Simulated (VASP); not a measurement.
Wanted: the native input for a VASP 6.6.1 run.

- Task: single point
- Functional: PBE
- Potentials or basis: VASP PAW PBE potentials, release 64 (Ba_sv, Ti_sv, O)
- Cutoff: 600 eV
- k mesh: 6 × 6 × 6
- Occupations: fermi-dirac, width 0.05 eV
- Spin: no spin polarisation
- Dipole correction: no
- Further INCAR settings: ALGO = Normal; EDIFF = 1e-06; NBANDS = 51

The structure of BaTiO3 lies in POSCAR:

```
BaTiO3
1.0
    2.8631815175     -4.9593430964      0.0000954935
    5.7560284821      0.0171273538     -0.0126655687
    2.8626885169     -1.6534893773      4.6755020786
Ba Ti O
2 2 6
Direct
    1.0067167350      0.9883324903      0.9982407294
    0.5067173072      0.4883129833      0.4982598790
    0.7638489278      0.7169453934      0.7553914060
    0.2638380812      0.2169463864      0.2553972723
   -0.0068673819      0.5184736051      0.9845954317
    0.4931225822      0.0184496452      0.4845938535
    0.5038049444      0.5184561048     -0.0153893215
    1.0037884218      0.0184700563      0.4845967031
    0.4931610446      1.0184534017     -0.0047919701
    0.9931693378      0.5184599336      0.4952060065
```

The input as run:

INCAR

```
PREC = Accurate
ENCUT = 600
EDIFF = 1E-6
ISMEAR = -1
SIGMA = 0.05
LREAL = F
LASPH = T
NELM = 120
ALGO = Normal
ISIF = 2
LWAVE = F
LCHARG = F
GGA = PE
NBANDS = 51
GGA_COMPAT = F
```

KPOINTS

```
regular mesh
0
Gamma
  6 6 6
```

Potentials or basis: VASP PAW PBE potentials, release 64 (Ba_sv, Ti_sv, O).

The run is started by

```sh
$ cat potpaw_PBE.64/Ba_sv/POTCAR potpaw_PBE.64/Ti_sv/POTCAR potpaw_PBE.64/O/POTCAR > POTCAR
$ mpirun -np 1 vasp_std > vasp.out
```

Results of the run:

```yaml
Pressure: 1.4 GPa
Largest_force: 0.084 eV/Å
Band_gap_on_the_k_mesh: 2.58 eV
```

Caveat: spin-orbit coupling is left out, which moves the levels of the heavy elements.

It took 17 min on 1 thread of Intel(R) Xeon(R) Platinum 8488C (Sapphire Rapids) (shared host), peak memory 0.87 GiB.
